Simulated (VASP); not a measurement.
Write the native input for VASP 6.6.1 that does the following.

```yaml
Task: relaxation of the atoms
Functional: PBE
Dispersion: D3(BJ)
Potentials_or_basis: VASP PAW PBE potentials, release 64 (B, As)
Cutoff: 450 eV
k_mesh: 9 × 9 × 1
Occupations: gaussian, width 0.05 eV
Spin: no spin polarisation
Dipole_correction: yes
Atoms_held_fixed_from_0: "[2]"
Further_INCAR_settings: ALGO = Normal; EDIFF = 1e-07; NELMDL = -8; IBRION = 2; EDIFFG = -0.003; NSW = 40
Atoms_held_along_some_axes_from_0: atom 0 along a and b; atom 1 along a and b; atom 3 along a and b
```

The structure of BAs lies in POSCAR:

```
BAs
1.0
    3.3752581598      0.0000000000      0.0000000000
   -1.6876290799      2.9230593107      0.0000000000
    0.0000000000      0.0000000000     17.5000000000
B As
2 2
Selective dynamics
Direct
    0.3333333333      0.6666666667      0.2565502138  F F T
    0.3333333333      1.1666666667      0.4757031760  F F T
    0.6666666667      0.3333333333      0.2571428571  F F F
    0.0000000000      1.5000000000      0.4751147483  F F T
```

This cell differs from its parent crystal: layers slid over each other.

The input as run:

INCAR

```
SYSTEM = BAs
PREC = Accurate ; ENCUT = 450
EDIFF = 1E-7 ; ISMEAR = 0
SIGMA = 0.05 ; LREAL = .FALSE.
LASPH = .TRUE. ; NELM = 120
ALGO = Normal ; ISIF = 2
LWAVE = .FALSE. ; LCHARG = .FALSE.
LDIPOL = .TRUE. ; IDIPOL = 3
DIPOL = 0.5 0.5 0.366 ; GGA = PE
IVDW = 12 ; IBRION = 2
NSW = 40 ; EDIFFG = -0.003
GGA_COMPAT = .FALSE. ; NELMIN = 4
NELMDL = -8
```

KPOINTS

```
regular mesh
0
G
  9 9 1
  0 0 0
```

Potentials or basis: VASP PAW PBE potentials, release 64 (B, As).

Command:

```bash
$ cat potpaw_PBE.64/B/POTCAR potpaw_PBE.64/As/POTCAR > POTCAR
$ mpirun -np 1 vasp_std > vasp.out
```

It gave:

The energy gained by relaxing is 0.2 meV/atom, the ionic steps are 12 and the band gap on the k mesh is 0.66 eV. The dispersion energy per atom is -0.178 eV.

Caveat: the cell differs from its parent crystal (layers slid over each other); semilocal functionals underestimate gaps, and a narrow one can read as zero.

It took 8.3 min on 1 thread of Oxide Virtual Turin-like Processor, on a shared host, peak memory 0.25 GiB.
